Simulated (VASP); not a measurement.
## Y: single point with PBE

The system is Y.

```
Y
1.0
     0.00000    3.66080    3.66080
     3.66080    0.00000    3.66080
     3.66080    3.66080    0.00000
Y
2
Direct
  0.12500 0.12500 0.12500
  0.87500 0.87500 0.87500
```

This isn't the form of Y at room conditions, which is hcp.

- Program: VASP 6.6.1
- Task: single point
- Functional: PBE
- Potentials or basis: VASP PAW PBE potentials, release 64 (Y_sv)
- Cutoff: 520 eV
- k mesh: 9 × 9 × 9
- Occupations: fermi-dirac, width 0.05 eV
- Spin: collinear spin
- Starting moments: [1.0, 1.0] μB

The pressure is -0.6 GPa. The band gap on the k mesh is zero (filled and empty bands overlap), the net moment is 0.00 μB per cell and the valence electrons inside the program's atomic spheres are Y 9.37.

Levels at points of the mesh, in eV from the Fermi level:
Spin up:
| k point | band 8 | band 9 | band 10 | band 11 | band 12 | band 13 | band 14 | band 15 |
| --- | --- | --- | --- | --- | --- | --- | --- | --- |
| (0.00, 0.00, 0.00) | -23.14 | -3.53 | 0.07 | 0.07 | 0.37 | 0.37 | 0.37 | 1.79 |
Spin down:
```tsv
k point	band 7	band 8	band 9	band 10	band 11	band 12	band 13	band 14	band 15	band 16
(0.00, 0.00, 0.00)	-23.13	-23.13	-3.53	0.07	0.07	0.37	0.37	0.37	1.79	1.79
```

Run time: 4.9 min on 1 thread of Intel(R) Xeon(R) Platinum 8488C (Sapphire Rapids), on a shared host, peak memory 0.35 GiB.
